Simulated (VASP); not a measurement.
# KAlO3 (Pm-3m) in VASP: single point with LDA

Aim: the single point of KAlO3 with LDA.

Program: VASP 6.6.1. These are calculated values, not measurements. Logs are shortened: lines on timing, memory, paths and dates and some standing lists are left out, and cuts for length are marked.

## (1) The cell of the first run

The structure is cubic, space group Pm-3m (No. 221). Conventional cell: a = 3.867 Å, b = 3.867 Å, c = 3.867 Å, α = 90.00°, β = 90.00°, γ = 90.00°. K (site symmetry m-3m) has 12 O at 2.73 Å and 8 Al at 3.35 Å within 3.6 Å. Within 2.6 Å of Al (site symmetry m-3m) lie 6 O at 1.93 Å. O (site symmetry 4/mmm) has 2 Al at 1.93 Å within 2.6 Å.

## (2) Single point, LDA

Contents of INCAR:

```
SYSTEM = KAlO3
PREC = Accurate
ENCUT = 600
EDIFF = 1E-6
ISMEAR = 1
SIGMA = 0.1
LREAL = .False.
LASPH = .True.
NELM = 120
ALGO = Normal
ISIF = 2
LWAVE = .False.
LCHARG = .False.
GGA = CA
NBANDS = 23
GGA_COMPAT = .False.
```

Contents of KPOINTS:

```
regular mesh
0
Gamma
  6 6 6
  0 0 0
```

Contents of POSCAR:

```
KAlO3
1.0
    3.8670140000      0.0000000000      0.0000000000
    0.0000000000      3.8670140000      0.0000000000
    0.0000000000      0.0000000000      3.8670140000
K Al O
1 1 3
Direct
    0.0000000000      0.0000000000      0.0000000000
    0.5000000000      0.5000000000      0.5000000000
    0.5000000000      0.5000000000      0.0000000000
    0.5000000000      0.0000000000      0.5000000000
    0.0000000000      0.5000000000      0.5000000000
```

Potentials or basis: VASP PAW LDA potentials, release 64 (K_sv, Al, O).

Launch:

```sh
> cat potpaw_LDA.64/K_sv/POTCAR potpaw_LDA.64/Al/POTCAR potpaw_LDA.64/O/POTCAR > POTCAR
> mpirun -np 1 vasp_std > vasp.out
```

OUTCAR:

```text
SYSTEM = KAlO3
   PREC = Accurate
   ENCUT = 600
   EDIFF = 1E-6
   ISMEAR = 1
   LREAL = .False.
   LASPH = .True.
   NELM = 120
   ISIF = 2
   GGA = CA

 ion  position               nearest neighbor table
   1  0.000  0.000  0.000-   3 2.73   4 2.73   5 2.73   4 2.73   5 2.73   3 2.73   5 2.73   5 2.73
                             3 2.73   4 2.73   4 2.73   3 2.73   2 3.35   2 3.35   2 3.35   2 3.35
   2  0.500  0.500  0.500-   3 1.93   4 1.93   5 1.93   3 1.93   4 1.93   5 1.93   1 3.35   1 3.35
                             1 3.35   1 3.35   1 3.35   1 3.35   1 3.35   1 3.35
   3  0.500  0.500  0.000-   2 1.93   2 1.93   1 2.73   1 2.73   1 2.73   1 2.73
   4  0.500  0.000  0.500-   2 1.93   2 1.93   1 2.73   1 2.73   1 2.73   1 2.73
   5  0.000  0.500  0.500-   2 1.93   2 1.93   1 2.73   1 2.73   1 2.73   1 2.73

  LATTYP: Found a simple cubic cell.
 ALAT       =     3.8670140000

  Lattice vectors:

 A1 = (   3.8670140000,   0.0000000000,   0.0000000000)
 A2 = (   0.0000000000,   3.8670140000,   0.0000000000)
 A3 = (   0.0000000000,   0.0000000000,   3.8670140000)

Analysis of symmetry for initial positions (statically):
=====================================================================
 Subroutine PRICEL returns:
 Original cell was already a primitive cell.

 Routine SETGRP: Setting up the symmetry group for a
 simple cubic supercell.

 Subroutine GETGRP returns: Found 48 space group operations
 (whereof 48 operations were pure point group operations)
 out of a pool of 48 trial point group operations.

The static configuration has the point symmetry O_h .

Analysis of symmetry for dynamics (positions and initial velocities):
=====================================================================
 Subroutine PRICEL returns:
 Original cell was already a primitive cell.

 Routine SETGRP: Setting up the symmetry group for a
 simple cubic supercell.

 Subroutine GETGRP returns: Found 48 space group operations
 (whereof 48 operations were pure point group operations)
 out of a pool of 48 trial point group operations.

The dynamic configuration has the point symmetry O_h .

 Subroutine INISYM returns: Found 48 space group operations
 (whereof 48 operations are pure point group operations),
 and found     1 'primitive' translations

----------------------------------------------------------------------------------------

                                     Primitive cell

  volume of cell :      57.8265

  direct lattice vectors                    reciprocal lattice vectors
     3.867014000  0.000000000  0.000000000     0.258597460  0.000000000  0.000000000
     0.000000000  3.867014000  0.000000000     0.000000000  0.258597460  0.000000000
     0.000000000  0.000000000  3.867014000     0.000000000  0.000000000  0.258597460

  length of vectors
     3.867014000  3.867014000  3.867014000     0.258597460  0.258597460  0.258597460

  position of ions in fractional coordinates (direct lattice)
     0.000000000  0.000000000  0.000000000
     0.500000000  0.500000000  0.500000000
     0.500000000  0.500000000  0.000000000
     0.500000000  0.000000000  0.500000000
     0.000000000  0.500000000  0.500000000

  ion indices of the primitive-cell ions
   primitive index   ion index
                 1           1
                 2           2
                 3           3
                 4           4
                 5           5

----------------------------------------------------------------------------------------

 KPOINTS: regular mesh

Automatic generation of k-mesh.
 Grid dimensions read from file:
 generate k-points for:    6    6    6

 Generating k-lattice:

  Cartesian coordinates                     Fractional coordinates (reciprocal lattice)
     0.043099577  0.000000000  0.000000000     0.166666667  0.000000000  0.000000000
     0.000000000  0.043099577  0.000000000     0.000000000  0.166666667  0.000000000
     0.000000000  0.000000000  0.043099577     0.000000000  0.000000000  0.166666667

  Length of vectors
     0.043099577  0.043099577  0.043099577

  Shift w.r.t. Gamma in fractional coordinates (k-lattice)
     0.000000000  0.000000000  0.000000000

 Subroutine IBZKPT returns following result:
 ===========================================

 Found     20 irreducible k-points:

 Following reciprocal coordinates:
            Coordinates               Weight
  0.000000  0.000000  0.000000      1.000000
  0.166667  0.000000  0.000000      6.000000
  0.333333  0.000000  0.000000      6.000000
  0.500000  0.000000  0.000000      3.000000
  0.166667  0.166667  0.000000     12.000000
  0.333333  0.166667  0.000000     24.000000
[... 12 lines left out ...]
  0.500000  0.500000  0.333333      6.000000
  0.500000  0.500000  0.500000      1.000000
   k-points           NKPTS =     20   k-points in BZ     NKDIM =     20   number of bands    NBANDS=     23
   number of dos      NEDOS =    301   number of ions     NIONS =      5
   total plane-waves  NPLWV =  32768
   dimension x,y,z NGX =    32 NGY =   32 NGZ =   32
   dimension x,y,z NGXF=    64 NGYF=   64 NGZF=   64
   ions per type =               1   1   3
   NGX,Y,Z   is equivalent  to a cutoff of  13.76, 13.76, 13.76 a.u.
   NGXF,Y,Z  is equivalent  to a cutoff of  27.51, 27.51, 27.51 a.u.
 SYSTEM =  KAlO3
   PREC   = accura    normal or accurate (medium, high low for compatibility)
   ISTART =      0    job   : 0-new  1-cont  2-samecut
   ICHARG =      2    charge: 1-file 2-atom 10-const
   ISPIN  =      1    spin polarized calculation?
   LNONCOLLINEAR =      F non collinear calculations
   LSORBIT =      F    spin-orbit coupling
   LASPH  =      T    aspherical Exc in radial PAW
   ENCUT  =  600.0 eV  44.10 Ry    6.64 a.u.   7.72  7.72  7.72*2*pi/ulx,y,z
   NELM   =    120;   NELMIN=  2; NELMDL= -5     # of ELM steps
   EDIFF  = 0.1E-05   stopping-criterion for ELM
   LREAL  =      F    real-space projection
[... 7 lines left out ...]
   TEBEG  =    0.0;   TEEND  =   0.0 temperature during run
   PSTRESS=    0.0 pullay stress
   NELECT =      30.0000    total number of electrons
   NUPDOWN=      -1.0000    fix difference up-down
   EMIN   =  10.00;   EMAX   =-10.00  energy-range for DOS
   EFERMI =   0.00;   METHOD = LEGACY
   ISMEAR =     1;   SIGMA  =   0.10  broadening in eV -4-tet -1-fermi 0-gaus
   EFERMI_NEDOS =   21; number of points for ismear=-14 and -15
   IALGO  =     38    algorithm
   IMIX   =      4    mixing-type and parameters
     AMIX     =   0.40;   BMIX     =  1.00
     AMIX_MAG =   1.60;   BMIX_MAG =  1.00
  volume/ion in A,a.u.               =      11.57        78.05
  Fermi-wavevector in a.u.,A,eV,Ry     =   1.315445  2.485831 23.543476  1.730397
  Thomas-Fermi vector in A             =   2.445628
   LORBIT       =      0    0 simple, 1 ext, 2 COOP (PROOUT), +10 PAW based schemes
   GGA     = CA    functional components
   LHFCALC =     F    Hartree Fock is set to
   AEXX    =    0.0000 exact exchange contribution
   IVDW    =     0    specifies the selected vdW correction
   LEPSILON=     F    determine dielectric tensor
   LRPA    =     F    only Hartree local field effects (RPA)
 non-spin polarized calculation
 Methfessel and Paxton  Order N= 1 SIGMA  =   0.10
  energy-cutoff  :      600.00
  volume of cell :       57.83
 maximum number of plane-waves:      1956
 NGX is ok and might be reduce to    32

 number of electron      29.9999987 magnetization

 Free energy of the ion-electron system (eV)
  ---------------------------------------------------
  ext. energy  EPLUGINS =         0.00000000
  ---------------------------------------------------
  free energy    TOTEN  =       -31.03860769 eV

  energy without entropy =      -31.04057753  energy(sigma->0) =      -31.03926430

 E-fermi :   1.2208     XC(G=0): -11.1500

 val. band max:        1.2056129598   @ k =   0.3333   0.1667   0.0000
 cond. band min:       1.2559844404   @ k =   0.1667   0.0000   0.0000
 fundamental gap:      0.0503714806
 Fermi energy:         1.2208257718

 k-point     1 :       0.0000    0.0000    0.0000
  band No.  band energies     occupation
      1     -24.6126      2.00000
      2     -15.8869      2.00000
      3     -13.9633      2.00000
      4     -13.9633      2.00000
      5      -8.4588      2.00000
      6      -8.4588      2.00000
[... 15 lines left out ...]
     22      11.7984      0.00000
     23      11.7984      0.00000

 k-point     2 :       0.1667    0.0000    0.0000
  band No.  band energies     occupation
      1     -24.6017      2.00000
      2     -15.8223      2.00000
      3     -14.1082      2.00000
      4     -13.9547      2.00000
      5      -8.4300      2.00000
      6      -8.4300      2.00000
[... 15 lines left out ...]
     22      12.2088      0.00000
     23      12.2088      0.00000

 k-point     3 :       0.3333    0.0000    0.0000
  band No.  band energies     occupation
      1     -24.5799      2.00000
      2     -15.6614      2.00000
      3     -14.4194      2.00000
      4     -13.9375      2.00000
      5      -8.3710      2.00000
      6      -8.3710      2.00000
[... 15 lines left out ...]
     22      13.1276      0.00000
     23      13.1276      0.00000

 k-point     4 :       0.5000    0.0000    0.0000
  band No.  band energies     occupation
      1     -24.5690      2.00000
      2     -15.5505      2.00000
      3     -14.6008      2.00000
      4     -13.9289      2.00000
      5      -8.3408      2.00000
      6      -8.3408      2.00000
[... 15 lines left out ...]
     22      13.6860      0.00000
     23      14.1860      0.00000

 k-point     5 :       0.1667    0.1667    0.0000
  band No.  band energies     occupation
      1     -24.5916      2.00000
      2     -15.7507      2.00000
      3     -14.1655      2.00000
      4     -14.0235      2.00000
      5      -8.4234      2.00000
      6      -8.4030      2.00000
[... 15 lines left out ...]
     22      12.4801      0.00000
     23      12.6148      0.00000

 k-point     6 :       0.3333    0.1667    0.0000
  band No.  band energies     occupation
      1     -24.5711      2.00000
      2     -15.5694      2.00000
      3     -14.4387      2.00000
      4     -14.0329      2.00000
      5      -8.3847      2.00000
      6      -8.3479      2.00000
[... 15 lines left out ...]
     22      13.2656      0.00000
     23      13.3929      0.00000

 k-point     7 :       0.5000    0.1667    0.0000
  band No.  band energies     occupation
      1     -24.5607      2.00000
      2     -15.4388      2.00000
      3     -14.6234      2.00000
      4     -14.0260      2.00000
      5      -8.3572      2.00000
      6      -8.3197      2.00000
[... 249 lines left out ...]
     22      14.7320      0.00000
     23      14.7320      0.00000

 k-point    17 :       0.3333    0.3333    0.3333
  band No.  band energies     occupation
      1     -24.5312      2.00000
      2     -15.0386      2.00000
      3     -14.4451      2.00000
      4     -14.4451      2.00000
      5      -8.5899      2.00000
      6      -8.5899      2.00000
[... 15 lines left out ...]
     22      13.5939      0.00000
     23      14.3927      0.00000

 k-point    18 :       0.5000    0.3333    0.3333
  band No.  band energies     occupation
      1     -24.5238      2.00000
      2     -14.8456      2.00000
      3     -14.6142      2.00000
      4     -14.4165      2.00000
      5      -8.6557      2.00000
      6      -8.5888      2.00000
[... 15 lines left out ...]
     22      14.1854      0.00000
     23      14.6247      0.00000

 k-point    19 :       0.5000    0.5000    0.3333
  band No.  band energies     occupation
      1     -24.5170      2.00000
      2     -14.6066      2.00000
      3     -14.5957      2.00000
      4     -14.5957      2.00000
      5      -8.6672      2.00000
      6      -8.6672      2.00000
[... 15 lines left out ...]
     22      14.7269      0.00000
     23      14.7435      0.00000

 k-point    20 :       0.5000    0.5000    0.5000
  band No.  band energies     occupation
      1     -24.5106      2.00000
      2     -14.5620      2.00000
      3     -14.5620      2.00000
      4     -14.5620      2.00000
      5      -8.7576      2.00000
      6      -8.7576      2.00000
[... 15 lines left out ...]
     22      14.6432      0.00000
     23      15.2579      0.00000

------------------------ aborting loop because EDIFF is reached ----------------------------------------

  FORCE on cell =-STRESS in cart. coord.  units (eV):
  Direction    XX          YY          ZZ          XY          YZ          ZX
  --------------------------------------------------------------------------------------
  -------------------------------------------------------------------------------------
  Total       -3.9336479     -3.9336479     -3.9336479      0.0000000     -0.0000000      0.0000000
  in kB     -108.9880376   -108.9880376   -108.9880376      0.0000000     -0.0000000      0.0000000
  external PRESSURE =    -108.9880376 kB  Pullay stress =       0.0000000 kB

 VOLUME and BASIS-vectors are now :
 -----------------------------------------------------------------------------
  energy-cutoff  :      600.00
  volume of cell :       57.83
      direct lattice vectors                 reciprocal lattice vectors
     3.867014000  0.000000000  0.000000000     0.258597460  0.000000000  0.000000000
     0.000000000  3.867014000  0.000000000     0.000000000  0.258597460  0.000000000
     0.000000000  0.000000000  3.867014000     0.000000000  0.000000000  0.258597460

 POSITION                                       TOTAL-FORCE (eV/Angst)
 -----------------------------------------------------------------------------------
      0.00000      0.00000      0.00000         0.000000      0.000000      0.000000
      1.93351      1.93351      1.93351         0.000000      0.000000      0.000000
      1.93351      1.93351      0.00000         0.000000      0.000000      0.000000
      1.93351      0.00000      1.93351         0.000000      0.000000      0.000000
      0.00000      1.93351      1.93351         0.000000      0.000000      0.000000
 -----------------------------------------------------------------------------------
    total drift:                                0.000000     -0.000000     -0.000000

  FREE ENERGIE OF THE ION-ELECTRON SYSTEM (eV)
  ---------------------------------------------------
  free  energy   TOTEN  =       -31.0386076902 eV

  energy  without entropy=      -31.0405775301  energy(sigma->0) =      -31.03926430
```

Run time: 14 s. Hardware: 1 thread of Intel Xeon 8481C, shared host; peak memory 0.17 GiB.

Results:

* Free energy: -31.0386 eV
* Pressure: -10.9 GPa
* Band gap on the k mesh: zero (bands 15 and 16 overlap by 0.93 eV)

Caveat: the cell stands under tension.

The gap in the log of VASP goes by the Fermi energy; the results here count the filled bands.